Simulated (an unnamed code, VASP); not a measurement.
## TiAl3 in VASP and in the unnamed code

```
CELL_PARAMETERS angstrom
3.76844 0.00000 0.00000
0.00000 3.76844 0.00000
0.00000 0.00000 8.45035
ATOMIC_POSITIONS crystal
Ti 0.00000 0.00000 0.00000
Ti 0.50000 0.50000 0.50000
Al 0.50000 0.50000 0.00000
Al 0.00000 0.50000 0.25000
Al 0.50000 0.00000 0.25000
Al 0.00000 0.00000 0.50000
Al 0.50000 0.00000 0.75000
Al 0.00000 0.50000 0.75000
```

Change from the starting cell: equal strain along all axes, cell held, atoms relaxed: -2.0 %.

Alike in both runs: task single point; functional PBE; k mesh 10 × 10 × 4; occupations gaussian, width 0.1 eV; no spin polarisation.

|  | VASP | unnamed code |
| --- | --- | --- |
| version | VASP 6.6.1 | unnamed code |
| potentials or method | VASP PAW PBE potentials, release 64 (Ti_sv, Al) | scalar-relativistic, plane waves, PAW |
| plane-wave cutoff (eV) | 520 | 420 |
| valence electrons in the cell | 42 | 42 |

```tsv
	VASP	unnamed code	unnamed code less VASP
gap on the k mesh at the Fermi level (eV)	none	none	-
pressure (GPa)	7.2	7.2	+0.03
traceless stress, the component that is largest in VASP (GPa)	-0.15	-0.15	0.000
```

A gap of «none» marks a metal or a gap that the smearing closes. With one functional, cell and mesh, what is left measures potentials, basis and numerics.

Cost of the runs:

|  | VASP | unnamed code |
| --- | --- | --- |
| wall time | not given | 9.3 s |
| run on | 1 core | 1 thread |
| processor | Intel Xeon 6975P-C (Granite Rapids) | Arm Neoverse V2 |
| launch command | `mpirun -np 1 vasp_std > vasp.out` | `dft run input.yaml --threads 1 --pin off --max-ram 2560MiB --backend cpu --events-out ev --progress --plain --runs-dir out` |

Each time is that of a single run on a host shared with other jobs, which can slow it. A run may also have computed things that aren't shown. The unnamed code was a development build. These times show the scale of the cost.
